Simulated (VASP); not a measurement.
# SnSe3 (Fm-3m) in VASP: a series of runs

SnSe3 is run at these levels: r2SCAN; tasks: single point.

All numbers are computed with VASP 6.6.1; they aren't measurements. Logs are shortened: lines on timing, memory, paths and dates and some standing lists are left out, and cuts for length are marked.

### 1 The cell of the first run

Symmetry: Fm-3m, No. 225, cubic system. The conventional cell has a = 7.106 Å, b = 7.106 Å, c = 7.106 Å, α = 90.00°, β = 90.00°, γ = 90.00°. Within 4.1 Å of Sn (site symmetry m-3m) lie 14 Se at 3.08 to 3.55 Å. Se (site symmetry m-3m) has 8 Se at 3.08 Å and 6 Sn at 3.55 Å within 4.1 Å. Se (site symmetry -43m) has 4 Sn at 3.08 Å and 10 Se at 3.08 to 3.55 Å within 4.1 Å.

### 2 Single point, r2SCAN

Contents of POSCAR:

```
SnSe3
1.0
    0.0000000000      3.5532346630      3.5532346630
    3.5532346630      0.0000000000      3.5532346630
    3.5532346630      3.5532346630      0.0000000000
Sn Se
1 3
Direct
    0.0000000000      0.0000000000      0.0000000000
    0.5000000000      0.5000000000      0.5000000000
    0.2500000000      0.2500000000      0.2500000000
    0.7500000000      0.7500000000      0.7500000000
```

Contents of INCAR.step1:

```
SYSTEM = SnSe3
PREC = Accurate ; ENCUT = 550
ISMEAR = -1 ; SIGMA = 0.02
LREAL = .FALSE. ; LASPH = .TRUE.
NELM = 120 ; NBANDS = 24
GGA = PE ; ALGO = Normal
EDIFF = 1E-5 ; LWAVE = .TRUE.
LCHARG = .FALSE. ; GGA_COMPAT = .FALSE.
```

Contents of INCAR.step2:

```
SYSTEM = SnSe3
PREC = Accurate ; ENCUT = 550
EDIFF = 1E-6 ; ISMEAR = -1
SIGMA = 0.02 ; LREAL = .FALSE.
LASPH = .TRUE. ; NELM = 120
ALGO = Normal ; ISIF = 2
LWAVE = .FALSE. ; LCHARG = .FALSE.
METAGGA = R2SCAN ; LMIXTAU = .TRUE.
NBANDS = 24 ; ISTART = 1
GGA_COMPAT = .FALSE.
```

Contents of KPOINTS:

```
regular mesh
0
G
  6 6 6
  0 0 0
```

Potentials or basis: VASP PAW PBE potentials, release 64 (Sn_d, Se).

Launch:

```sh
cat potpaw_PBE.64/Sn_d/POTCAR potpaw_PBE.64/Se/POTCAR > POTCAR
cp INCAR.step1 INCAR
mpirun -np 1 vasp_std > vasp.out
cp INCAR.step2 INCAR
mpirun -np 1 vasp_std > vasp.out
```

OUTCAR:

```text
SYSTEM = SnSe3
   PREC = Accurate
   ENCUT = 550
   EDIFF = 1E-6
   ISMEAR = -1
   LREAL = .FALSE.
   LASPH = .TRUE.
   NELM = 120
   ISIF = 2
   METAGGA = R2SCAN
   ISTART = 1

 ion  position               nearest neighbor table
   1  0.000  0.000  0.000-   4 3.08   4 3.08   4 3.08   3 3.08   4 3.08   3 3.08   3 3.08   3 3.08

   2  0.500  0.500  0.500-
   3  0.250  0.250  0.250-   1 3.08   1 3.08   1 3.08   1 3.08
   4  0.750  0.750  0.750-   1 3.08   1 3.08   1 3.08   1 3.08

  LATTYP: Found a face centered cubic cell.
 ALAT       =     7.1064693260

  Lattice vectors:

 A1 = (   0.0000000000,   3.5532346630,   3.5532346630)
 A2 = (   3.5532346630,   0.0000000000,   3.5532346630)
 A3 = (   3.5532346630,   3.5532346630,   0.0000000000)

Analysis of symmetry for initial positions (statically):
=====================================================================
 Subroutine PRICEL returns:
 Original cell was already a primitive cell.

 Routine SETGRP: Setting up the symmetry group for a
 face centered cubic supercell.

 Subroutine GETGRP returns: Found 48 space group operations
 (whereof 48 operations were pure point group operations)
 out of a pool of 48 trial point group operations.

The static configuration has the point symmetry O_h .

Analysis of symmetry for dynamics (positions and initial velocities):
=====================================================================
 Subroutine PRICEL returns:
 Original cell was already a primitive cell.

 Routine SETGRP: Setting up the symmetry group for a
 face centered cubic supercell.

 Subroutine GETGRP returns: Found 48 space group operations
 (whereof 48 operations were pure point group operations)
 out of a pool of 48 trial point group operations.

The dynamic configuration has the point symmetry O_h .

 Subroutine INISYM returns: Found 48 space group operations
 (whereof 48 operations are pure point group operations),
 and found     1 'primitive' translations

----------------------------------------------------------------------------------------

                                     Primitive cell

  volume of cell :      89.7226

  direct lattice vectors                    reciprocal lattice vectors
     0.000000000  3.553234663  3.553234663    -0.140716853  0.140716853  0.140716853
     3.553234663  0.000000000  3.553234663     0.140716853 -0.140716853  0.140716853
     3.553234663  3.553234663  0.000000000     0.140716853  0.140716853 -0.140716853

  length of vectors
     5.025032651  5.025032651  5.025032651     0.243728739  0.243728739  0.243728739

  position of ions in fractional coordinates (direct lattice)
     0.000000000  0.000000000  0.000000000
     0.500000000  0.500000000  0.500000000
     0.250000000  0.250000000  0.250000000
     0.750000000  0.750000000  0.750000000

  ion indices of the primitive-cell ions
   primitive index   ion index
                 1           1
                 2           2
                 3           3
                 4           4

----------------------------------------------------------------------------------------

 KPOINTS: regular mesh

Automatic generation of k-mesh.
 Grid dimensions read from file:
 generate k-points for:    6    6    6

 Generating k-lattice:

  Cartesian coordinates                     Fractional coordinates (reciprocal lattice)
    -0.023452809  0.023452809  0.023452809     0.166666667  0.000000000  0.000000000
     0.023452809 -0.023452809  0.023452809     0.000000000  0.166666667  0.000000000
     0.023452809  0.023452809 -0.023452809     0.000000000  0.000000000  0.166666667

  Length of vectors
     0.040621457  0.040621457  0.040621457

  Shift w.r.t. Gamma in fractional coordinates (k-lattice)
     0.000000000  0.000000000  0.000000000

 Subroutine IBZKPT returns following result:
 ===========================================

 Found     16 irreducible k-points:

 Following reciprocal coordinates:
            Coordinates               Weight
  0.000000  0.000000  0.000000      1.000000
  0.166667  0.000000  0.000000      8.000000
  0.333333  0.000000  0.000000      8.000000
  0.500000  0.000000  0.000000      4.000000
  0.166667  0.166667  0.000000      6.000000
  0.333333  0.166667  0.000000     24.000000
[... 8 lines left out ...]
 -0.333333  0.333333  0.166667     24.000000
 -0.333333  0.500000  0.166667     12.000000
   k-points           NKPTS =     16   k-points in BZ     NKDIM =     16   number of bands    NBANDS=     24
   number of dos      NEDOS =    301   number of ions     NIONS =      4
   total plane-waves  NPLWV =  64000
   dimension x,y,z NGX =    40 NGY =   40 NGZ =   40
   dimension x,y,z NGXF=    80 NGYF=   80 NGZF=   80
   ions per type =               1   3
   NGX,Y,Z   is equivalent  to a cutoff of  13.23, 13.23, 13.23 a.u.
   NGXF,Y,Z  is equivalent  to a cutoff of  26.47, 26.47, 26.47 a.u.
 SYSTEM =  SnSe3
   PREC   = accura    normal or accurate (medium, high low for compatibility)
   ISTART =      1    job   : 0-new  1-cont  2-samecut
   ICHARG =      0    charge: 1-file 2-atom 10-const
   ISPIN  =      1    spin polarized calculation?
   LNONCOLLINEAR =      F non collinear calculations
   LSORBIT =      F    spin-orbit coupling
   LASPH  =      T    aspherical Exc in radial PAW
   ENCUT  =  550.0 eV  40.42 Ry    6.36 a.u.   9.61  9.61  9.61*2*pi/ulx,y,z
   NELM   =    120;   NELMIN=  2; NELMDL=  0     # of ELM steps
   EDIFF  = 0.1E-05   stopping-criterion for ELM
   LREAL  =      F    real-space projection
   EDIFFG = 0.1E-04   stopping-criterion for IOM
   NSW    =      0    number of steps for IOM
   IBRION =     -1    ionic relax: 0-MD 1-quasi-New 2-CG
   NFREE  =      0    steps in history (QN), initial steepest desc. (CG)
   ISIF   =      2    stress and relaxation
   ISYM   =      2    0-nonsym 1-usesym 2-fastsym
   POTIM  = 0.5000    time-step for ionic-motion
   TEBEG  =    0.0;   TEEND  =   0.0 temperature during run
   PSTRESS=    0.0 pullay stress
   NELECT =      32.0000    total number of electrons
   NUPDOWN=      -1.0000    fix difference up-down
   EMIN   =  10.00;   EMAX   =-10.00  energy-range for DOS
   EFERMI =   0.00;   METHOD = LEGACY
   ISMEAR =    -1;   SIGMA  =   0.02  broadening in eV -4-tet -1-fermi 0-gaus
   EFERMI_NEDOS =   21; number of points for ismear=-14 and -15
   IALGO  =     38    algorithm
   IMIX   =      4    mixing-type and parameters
     AMIX     =   0.40;   BMIX     =  1.00
     AMIX_MAG =   1.60;   BMIX_MAG =  1.00
  volume/ion in A,a.u.               =      22.43       151.37
  Fermi-wavevector in a.u.,A,eV,Ry     =   1.160979  2.193932 18.338907  1.347872
  Thomas-Fermi vector in A             =   2.297556
   LORBIT       =      0    0 simple, 1 ext, 2 COOP (PROOUT), +10 PAW based schemes
   METAGGA = R2SCAN    functional components
   LHFCALC =     F    Hartree Fock is set to
   AEXX    =    0.0000 exact exchange contribution
   IVDW    =     0    specifies the selected vdW correction
   LEPSILON=     F    determine dielectric tensor
   LRPA    =     F    only Hartree local field effects (RPA)
 non-spin polarized calculation
  energy-cutoff  :      550.00
  volume of cell :       89.72
 maximum number of plane-waves:      2685
 NGX is ok and might be reduce to    40

 number of electron      32.0000002 magnetization

 Free energy of the ion-electron system (eV)
  ---------------------------------------------------
  ext. energy  EPLUGINS =         0.00000000
  ---------------------------------------------------
  free energy    TOTEN  =       -66.29580611 eV

  energy without entropy =      -66.28942653  energy(sigma->0) =      -66.29261632

 E-fermi :   5.8601     XC(G=0): -10.9726

 val. band max:        5.8515217223   @ k =   0.3333   0.0000   0.0000
 cond. band min:       5.8601354891   @ k =   0.5000   0.1667   0.0000
 fundamental gap:      0.0086137667
 Fermi energy:         5.8600960005

 k-point     1 :       0.0000    0.0000    0.0000
  band No.  band energies     occupation
      1     -16.4740      2.00000
      2     -16.4740      2.00000
      3     -16.4740      2.00000
      4     -16.4632      2.00000
      5     -16.4632      2.00000
      6      -9.8987      2.00000
[... 16 lines left out ...]
     23      10.6500      0.00000
     24      18.6399      0.00000

 k-point     2 :       0.1667    0.0000    0.0000
  band No.  band energies     occupation
      1     -16.4750      2.00000
      2     -16.4734      2.00000
      3     -16.4734      2.00000
      4     -16.4633      2.00000
      5     -16.4633      2.00000
      6      -9.7091      2.00000
[... 16 lines left out ...]
     23      11.5564      0.00000
     24      17.9043      0.00000

 k-point     3 :       0.3333    0.0000    0.0000
  band No.  band energies     occupation
      1     -16.4772      2.00000
      2     -16.4723      2.00000
      3     -16.4723      2.00000
      4     -16.4632      2.00000
      5     -16.4632      2.00000
      6      -9.1796      2.00000
[... 16 lines left out ...]
     23      13.4921      0.00000
     24      15.8770      0.00000

 k-point     4 :       0.5000    0.0000    0.0000
  band No.  band energies     occupation
      1     -16.4783      2.00000
      2     -16.4719      2.00000
      3     -16.4719      2.00000
      4     -16.4630      2.00000
      5     -16.4630      2.00000
      6      -8.6600      2.00000
[... 16 lines left out ...]
     23      15.7248      0.00000
     24      15.7248      0.00000

 k-point     5 :       0.1667    0.1667    0.0000
  band No.  band energies     occupation
      1     -16.4761      2.00000
      2     -16.4728      2.00000
      3     -16.4728      2.00000
      4     -16.4638      2.00000
      5     -16.4629      2.00000
      6      -9.6459      2.00000
[... 235 lines left out ...]
 k-point    14 :       0.5000    0.3333    0.1667
  band No.  band energies     occupation
      1     -16.4780      2.00000
      2     -16.4728      2.00000
      3     -16.4705      2.00000
      4     -16.4646      2.00000
      5     -16.4627      2.00000
      6      -8.7300      2.00000
[... 16 lines left out ...]
     23      14.6704      0.00000
     24      15.3824      0.00000

 k-point    15 :      -0.3333    0.3333    0.1667
  band No.  band energies     occupation
      1     -16.4764      2.00000
      2     -16.4749      2.00000
      3     -16.4699      2.00000
      4     -16.4646      2.00000
      5     -16.4628      2.00000
      6      -8.2168      2.00000
[... 16 lines left out ...]
     23      14.6882      0.00000
     24      15.1785      0.00000

 k-point    16 :      -0.3333    0.5000    0.1667
  band No.  band energies     occupation
      1     -16.4792      2.00000
      2     -16.4726      2.00000
      3     -16.4692      2.00000
      4     -16.4654      2.00000
      5     -16.4624      2.00000
      6      -7.8163      2.00000
[... 16 lines left out ...]
     23      14.1477      0.00000
     24      14.9736      0.00000

------------------------ aborting loop because EDIFF is reached ----------------------------------------

  FORCE on cell =-STRESS in cart. coord.  units (eV):
  Direction    XX          YY          ZZ          XY          YZ          ZX
  --------------------------------------------------------------------------------------
  -------------------------------------------------------------------------------------
  Total       -0.4879431     -0.4879431     -0.4879431      0.0000000      0.0000000     -0.0000000
  in kB       -8.7132086     -8.7132086     -8.7132086      0.0000000      0.0000000     -0.0000000
  external PRESSURE =      -8.7132086 kB  Pullay stress =       0.0000000 kB

 VOLUME and BASIS-vectors are now :
 -----------------------------------------------------------------------------
  energy-cutoff  :      550.00
  volume of cell :       89.72
      direct lattice vectors                 reciprocal lattice vectors
     0.000000000  3.553234663  3.553234663    -0.140716853  0.140716853  0.140716853
     3.553234663  0.000000000  3.553234663     0.140716853 -0.140716853  0.140716853
     3.553234663  3.553234663  0.000000000     0.140716853  0.140716853 -0.140716853

 POSITION                                       TOTAL-FORCE (eV/Angst)
 -----------------------------------------------------------------------------------
      0.00000      0.00000      0.00000         0.000000      0.000000      0.000000
      3.55323      3.55323      3.55323         0.000000      0.000000      0.000000
      1.77662      1.77662      1.77662        -0.000000     -0.000000     -0.000000
      5.32985      5.32985      5.32985        -0.000000      0.000000      0.000000
 -----------------------------------------------------------------------------------
    total drift:                               -0.000000      0.000000      0.000000

  FREE ENERGIE OF THE ION-ELECTRON SYSTEM (eV)
  ---------------------------------------------------
  free  energy   TOTEN  =       -66.2958061102 eV

  energy  without entropy=      -66.2894265340  energy(sigma->0) =      -66.29261632
```

Run time: 2.8 min. Hardware: 1 thread of Intel Xeon (Emerald Rapids), shared host; peak memory 0.27 GiB.

What came out:

| Quantity | Value |
| --- | --- |
| Free energy | -66.2958 eV |
| Pressure | -0.9 GPa |
| Band gap on the k mesh | zero (bands 16 and 17 overlap by 2.19 eV) |

Caveat: the PAW data sets were made with another functional, which shifts forces and pressure a little; spin-orbit coupling is left out, which moves the levels of the heavy elements.

### 3 Single point, r2SCAN

This run uses another cell than the first one, of 22.10 Å³/atom.

Contents of POSCAR:

```
SnSe3
1.0
    0.0000000000      3.5356441043      3.5356441043
    3.5356441043      0.0000000000      3.5356441043
    3.5356441043      3.5356441043      0.0000000000
Sn Se
1 3
Direct
    0.0000000000      0.0000000000      0.0000000000
    0.5000000000      0.5000000000      0.5000000000
    0.2500000000      0.2500000000      0.2500000000
    0.7500000000      0.7500000000      0.7500000000
```

Contents of INCAR.step1:

```
SYSTEM = SnSe3
PREC = Accurate
ENCUT = 550
ISMEAR = -1
SIGMA = 0.02
LREAL = .FALSE.
LASPH = .TRUE.
NELM = 120
NBANDS = 24
GGA = PE
ALGO = Normal
EDIFF = 1E-5
LWAVE = .TRUE.
LCHARG = .FALSE.
GGA_COMPAT = .FALSE.
```

Contents of INCAR.step2:

```
SYSTEM = SnSe3
PREC = Accurate
ENCUT = 550
EDIFF = 1E-6
ISMEAR = -1
SIGMA = 0.02
LREAL = .FALSE.
LASPH = .TRUE.
NELM = 120
ALGO = Normal
ISIF = 2
LWAVE = .FALSE.
LCHARG = .FALSE.
METAGGA = R2SCAN
LMIXTAU = .TRUE.
NBANDS = 24
ISTART = 1
GGA_COMPAT = .FALSE.
```

KPOINTS is that of step 2.

Potentials or basis: VASP PAW PBE potentials, release 64 (Sn_d, Se).

Launch:

```sh
cat potpaw_PBE.64/Sn_d/POTCAR potpaw_PBE.64/Se/POTCAR > POTCAR
cp INCAR.step1 INCAR
mpirun -np 1 vasp_std > vasp.out
cp INCAR.step2 INCAR
mpirun -np 1 vasp_std > vasp.out
```

It took 2.5 min on 1 thread of Intel Xeon 8481C, shared host; peak memory 0.27 GiB.

Results (log left out):

* Free energy: -66.2993 eV
* Pressure: 0.0 GPa
* Band gap on the k mesh: zero (bands 16 and 17 overlap by 2.29 eV)

Levels at points of the mesh, in eV from the Fermi level:
```tsv
k point	band 13	band 14	band 15	band 16	band 17	band 18	band 19	band 20
(0.00, 0.00, 0.00)	-3.59	-3.59	-3.59	-1.96	-1.96	-1.96	4.73	4.73
(0.50, 0.00, 0.00)	-3.82	-2.43	-1.77	0.25	0.25	1.17	2.88	2.88
(0.50, 0.50, 0.00)	-0.92	-0.92	-0.55	-0.36	0.12	0.12	3.30	4.61
```

Caveat: the PAW data sets were made with another functional, which shifts forces and pressure a little; spin-orbit coupling is left out, which moves the levels of the heavy elements.
